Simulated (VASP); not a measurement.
# BP (flat sheet) in VASP: single point with PBEsol

Aim: the single point of BP (flat sheet) with PBEsol.

Program: VASP 6.6.1. These are calculated values, not measurements. Logs are shortened: lines on timing, memory, paths and dates and some standing lists are left out, and cuts for length are marked.

## (1) The cell of the first run

The cell holds a slab with vacuum, 2 atoms: a = 3.200 Å, b = 3.200 Å, c = 23.800 Å, α = 90.00°, β = 90.00°, γ = 120.00°.

## (2) Single point, PBEsol

INCAR reads:

```
SYSTEM = BP
  PREC = Accurate
  ENCUT = 520
  EDIFF = 1E-7
  ISMEAR = 0
  SIGMA = 0.02
  LREAL = .FALSE.
  LASPH = .TRUE.
  NELM = 100
  ALGO = Normal
  ISIF = 2
  LWAVE = .FALSE.
  LCHARG = .FALSE.
  LDIPOL = .TRUE.
  IDIPOL = 3
  DIPOL = 0.5 0.5 0.378
  GGA = PS
  NBANDS = 11
```

KPOINTS reads:

```
regular mesh
0
G
  12 12 1
  0 0 0
```

POSCAR reads:

```
BP
1.0
    3.2003341013      0.0000000000      0.0000000000
   -1.6001670507      2.7715706323      0.0000000000
    0.0000000000      0.0000000000     23.8000000000
B P
1 1
Direct
    0.3333333333      0.6666666667      0.3781512605
    0.6666666667      0.3333333333      0.3781512605
```

Potentials or basis: VASP PAW PBE potentials, release 64 (B, P).

Run with:

```
> cat potpaw_PBE.64/B/POTCAR potpaw_PBE.64/P/POTCAR > POTCAR
> mpirun -np 1 vasp_std > vasp.out
```

OUTCAR:

```text
SYSTEM = BP
   PREC = Accurate
   ENCUT = 520
   EDIFF = 1E-7
   ISMEAR = 0
   LREAL = .FALSE.
   LASPH = .TRUE.
   NELM = 100
   ISIF = 2
   GGA = PS

 ion  position               nearest neighbor table
   1  0.333  0.667  0.378-   2 1.85   2 1.85   2 1.85
   2  0.667  0.333  0.378-   1 1.85   1 1.85   1 1.85

  LATTYP: Found a hexagonal cell.
 ALAT       =     3.2003341013
 C/A-ratio  =     7.4367235566

  Lattice vectors:

 A1 = (   3.2003341013,   0.0000000000,   0.0000000000)
 A2 = (  -1.6001670507,   2.7715706323,   0.0000000000)
 A3 = (   0.0000000000,   0.0000000000,  23.8000000000)

Analysis of symmetry for initial positions (statically):
=====================================================================
 Subroutine PRICEL returns:
 Original cell was already a primitive cell.

 Routine SETGRP: Setting up the symmetry group for a
 hexagonal supercell.

 Subroutine GETGRP returns: Found 12 space group operations
 (whereof  6 operations were pure point group operations)
 out of a pool of 24 trial point group operations.

The static configuration has the point symmetry C_3v.
 The point group associated with its full space group is D_3h.

Analysis of symmetry for dynamics (positions and initial velocities):
=====================================================================
 Subroutine PRICEL returns:
 Original cell was already a primitive cell.

 Routine SETGRP: Setting up the symmetry group for a
 hexagonal supercell.

 Subroutine GETGRP returns: Found 12 space group operations
 (whereof  6 operations were pure point group operations)
 out of a pool of 24 trial point group operations.

The dynamic configuration has the point symmetry C_3v.
 The point group associated with its full space group is D_3h.

 Subroutine INISYM returns: Found 12 space group operations
 (whereof  6 operations are pure point group operations),
 and found     1 'primitive' translations

----------------------------------------------------------------------------------------

                                     Primitive cell

  volume of cell :     211.1049

  direct lattice vectors                    reciprocal lattice vectors
     3.200334101  0.000000000  0.000000000     0.312467376  0.180403124  0.000000000
    -1.600167051  2.771570632  0.000000000     0.000000000  0.360806248  0.000000000
     0.000000000  0.000000000 23.800000000     0.000000000  0.000000000  0.042016807

  length of vectors
     3.200334101  3.200334101 23.800000000     0.360806248  0.360806248  0.042016807

  position of ions in fractional coordinates (direct lattice)
     0.333333333  0.666666667  0.378151260
     0.666666667  0.333333333  0.378151260

  ion indices of the primitive-cell ions
   primitive index   ion index
                 1           1
                 2           2

----------------------------------------------------------------------------------------

 KPOINTS: regular mesh

Automatic generation of k-mesh.
 Grid dimensions read from file:
 generate k-points for:   12   12    1

 Generating k-lattice:

  Cartesian coordinates                     Fractional coordinates (reciprocal lattice)
     0.026038948  0.015033594  0.000000000     0.083333333 -0.000000000  0.000000000
     0.000000000  0.030067187  0.000000000     0.000000000  0.083333333  0.000000000
     0.000000000  0.000000000  0.042016807     0.000000000  0.000000000  1.000000000

  Length of vectors
     0.030067187  0.030067187  0.042016807

  Shift w.r.t. Gamma in fractional coordinates (k-lattice)
     0.000000000  0.000000000  0.000000000

 Subroutine IBZKPT returns following result:
 ===========================================

 Found     19 irreducible k-points:

 Following reciprocal coordinates:
            Coordinates               Weight
  0.000000  0.000000  0.000000      1.000000
  0.083333 -0.000000  0.000000      6.000000
  0.166667  0.000000  0.000000      6.000000
  0.250000  0.000000  0.000000      6.000000
  0.333333  0.000000  0.000000      6.000000
  0.416667 -0.000000  0.000000      6.000000
[... 11 lines left out ...]
  0.333333  0.250000  0.000000     12.000000
  0.333333  0.333333  0.000000      2.000000
   k-points           NKPTS =     19   k-points in BZ     NKDIM =     19   number of bands    NBANDS=     11
   number of dos      NEDOS =    301   number of ions     NIONS =      2
   total plane-waves  NPLWV = 103680
   dimension x,y,z NGX =    24 NGY =   24 NGZ =  180
   dimension x,y,z NGXF=    48 NGYF=   48 NGZF=  360
   ions per type =               1   1
   NGX,Y,Z   is equivalent  to a cutoff of  12.47, 12.47, 12.57 a.u.
   NGXF,Y,Z  is equivalent  to a cutoff of  24.93, 24.93, 25.15 a.u.
 SYSTEM =  BP
   PREC   = accura    normal or accurate (medium, high low for compatibility)
   ISTART =      0    job   : 0-new  1-cont  2-samecut
   ICHARG =      2    charge: 1-file 2-atom 10-const
   ISPIN  =      1    spin polarized calculation?
   LNONCOLLINEAR =      F non collinear calculations
   LSORBIT =      F    spin-orbit coupling
   LASPH  =      T    aspherical Exc in radial PAW
   ENCUT  =  520.0 eV  38.22 Ry    6.18 a.u.   5.95  5.95 44.25*2*pi/ulx,y,z
   NELM   =    100;   NELMIN=  2; NELMDL= -5     # of ELM steps
   EDIFF  = 0.1E-06   stopping-criterion for ELM
   LREAL  =      F    real-space projection
   EDIFFG = 0.1E-05   stopping-criterion for IOM
   NSW    =      0    number of steps for IOM
   IBRION =     -1    ionic relax: 0-MD 1-quasi-New 2-CG
   NFREE  =      0    steps in history (QN), initial steepest desc. (CG)
   ISIF   =      2    stress and relaxation
   ISYM   =      2    0-nonsym 1-usesym 2-fastsym
   POTIM  = 0.5000    time-step for ionic-motion
   TEBEG  =    0.0;   TEEND  =   0.0 temperature during run
   PSTRESS=    0.0 pullay stress
   NELECT =       8.0000    total number of electrons
   NUPDOWN=      -1.0000    fix difference up-down
   EMIN   =  10.00;   EMAX   =-10.00  energy-range for DOS
   EFERMI =   0.00;   METHOD = LEGACY
   ISMEAR =     0;   SIGMA  =   0.02  broadening in eV -4-tet -1-fermi 0-gaus
   EFERMI_NEDOS =   21; number of points for ismear=-14 and -15
   IALGO  =     38    algorithm
   IMIX   =      4    mixing-type and parameters
     AMIX     =   0.40;   BMIX     =  1.00
     AMIX_MAG =   1.60;   BMIX_MAG =  1.00
  volume/ion in A,a.u.               =     105.55       712.30
  Fermi-wavevector in a.u.,A,eV,Ry     =   0.549885  1.039132  4.114045  0.302374
  Thomas-Fermi vector in A             =   1.581211
   LORBIT       =      0    0 simple, 1 ext, 2 COOP (PROOUT), +10 PAW based schemes
   GGA     = PS    functional components
   LHFCALC =     F    Hartree Fock is set to
   AEXX    =    0.0000 exact exchange contribution
   IVDW    =     0    specifies the selected vdW correction
   LEPSILON=     F    determine dielectric tensor
   LRPA    =     F    only Hartree local field effects (RPA)
 non-spin polarized calculation
 Gauss-broadening in eV      SIGMA  =   0.02
  energy-cutoff  :      520.00
  volume of cell :      211.10
 maximum number of plane-waves:      5748
 NGX is ok and might be reduce to    24
   NGX = 11   NGY = 11   NGZ = 89

 dipolmoment           0.000000      0.000000     -0.000000 electrons x Angstroem

 number of electron       8.0000001 magnetization

 dipolmoment           0.000000      0.000000      0.000000 electrons x Angstroem

 Free energy of the ion-electron system (eV)
  ---------------------------------------------------
  ext. energy  EPLUGINS =         0.00000000
  ---------------------------------------------------
  free energy    TOTEN  =       -12.71171343 eV

  energy without entropy =      -12.71171343  energy(sigma->0) =      -12.71171343

 E-fermi :  -3.6970     XC(G=0):  -1.7991

 val. band max:       -3.8057336367   @ k =   0.3333   0.3333   0.0000
 cond. band min:      -2.9357759201   @ k =   0.3333   0.3333   0.0000
 fundamental gap:      0.8699577166
 Fermi energy:        -3.6970483743

 k-point     1 :       0.0000    0.0000    0.0000
  band No.  band energies     occupation
      1     -17.5328      2.00000
      2      -8.0220      2.00000
      3      -5.4167      2.00000
      4      -5.4167      2.00000
      5       0.0245      0.00000
      6       0.8665      0.00000
      7       0.8665      0.00000
      8       1.1779      0.00000
      9       1.4344      0.00000
     10       1.9386      0.00000
     11       2.0944      0.00000

 k-point     2 :       0.0833   -0.0000    0.0000
  band No.  band energies     occupation
      1     -17.4262      2.00000
      2      -7.9061      2.00000
      3      -5.9561      2.00000
      4      -5.6261      2.00000
      5       0.1400      0.00000
      6       0.6852      0.00000
      7       1.3043      0.00000
      8       1.3112      0.00000
      9       1.5754      0.00000
     10       2.2284      0.00000
     11       2.3017      0.00000

 k-point     3 :       0.1667    0.0000    0.0000
  band No.  band energies     occupation
      1     -17.1091      2.00000
      2      -7.5611      2.00000
      3      -7.2281      2.00000
      4      -6.1082      2.00000
      5       0.1691      0.00000
      6       0.6195      0.00000
      7       1.7085      0.00000
      8       1.9844      0.00000
      9       2.4666      0.00000
     10       2.6232      0.00000
     11       2.7943      0.00000
[... 197 lines left out ...]
 k-point    18 :       0.3333    0.2500    0.0000
  band No.  band energies     occupation
      1     -14.3121      2.00000
      2     -11.6347      2.00000
      3      -9.6991      2.00000
      4      -4.3146      2.00000
      5      -2.4695      0.00000
      6       2.7050      0.00000
      7       2.8682      0.00000
      8       4.2756      0.00000
      9       5.3718      0.00000
     10       6.2464      0.00000
     11       6.4548      0.00000

 k-point    19 :       0.3333    0.3333    0.0000
  band No.  band energies     occupation
      1     -14.0514      2.00000
      2     -11.6941      2.00000
      3     -10.1473      2.00000
      4      -3.8057      2.00000
      5      -2.9358      0.00000
      6       2.5004      0.00000
      7       3.5624      0.00000
      8       4.6577      0.00000
      9       5.8778      0.00000
     10       6.9481      0.00000
     11       7.0514      0.00000

------------------------ aborting loop because EDIFF is reached ----------------------------------------

 vacuum level on the upper side and lower side of the slab       (xc-potential included)        -0.012        -0.012

  FORCE on cell =-STRESS in cart. coord.  units (eV):
  Direction    XX          YY          ZZ          XY          YZ          ZX
  --------------------------------------------------------------------------------------
  -------------------------------------------------------------------------------------
  Total        0.0145343      0.0145343     -0.0091123     -0.0000000      0.0000000      0.0000000
  in kB        0.1103076      0.1103076     -0.0691576     -0.0000000      0.0000000      0.0000000
  external PRESSURE =       0.0504859 kB  Pullay stress =       0.0000000 kB

 VOLUME and BASIS-vectors are now :
 -----------------------------------------------------------------------------
  energy-cutoff  :      520.00
  volume of cell :      211.10
      direct lattice vectors                 reciprocal lattice vectors
     3.200334101  0.000000000  0.000000000     0.312467376  0.180403124  0.000000000
    -1.600167051  2.771570632  0.000000000     0.000000000  0.360806248  0.000000000
     0.000000000  0.000000000 23.800000000     0.000000000  0.000000000  0.042016807

 POSITION                                       TOTAL-FORCE (eV/Angst)
 -----------------------------------------------------------------------------------
     -0.00000      1.84771      9.00000        -0.000000      0.000000      0.000000
      1.60017      0.92386      9.00000         0.000000     -0.000000     -0.000000
 -----------------------------------------------------------------------------------
    total drift:                               -0.000000      0.000000      0.000001

  FREE ENERGIE OF THE ION-ELECTRON SYSTEM (eV)
  ---------------------------------------------------
  free  energy   TOTEN  =       -12.7117134285 eV

  energy  without entropy=      -12.7117134285  energy(sigma->0) =      -12.71171343

 vacuum level on the upper side and lower side of the slab         1.345         1.345
```

Wall time 27 s (1 thread of Intel Xeon 6975P-C (Granite Rapids), shared host); peak memory 0.31 GiB.

What came out:

- Free energy: -12.7117 eV
- Band gap on the k mesh: 0.87 eV, direct

Levels at points of the mesh, in eV from the valence-band top:
| k point | band 2 | band 3 | band 4 | band 5 | band 6 | band 7 |
| --- | --- | --- | --- | --- | --- | --- |
| (0.00, 0.00, 0.00) | -4.22 | -1.61 | -1.61 | 3.83 | 4.67 | 4.67 |
| (0.50, 0.00, 0.00) | -8.35 | -3.63 | -1.07 | 1.44 | 2.84 | 7.91 |

Caveat: the PAW data sets were made with another functional, which shifts forces and pressure a little.
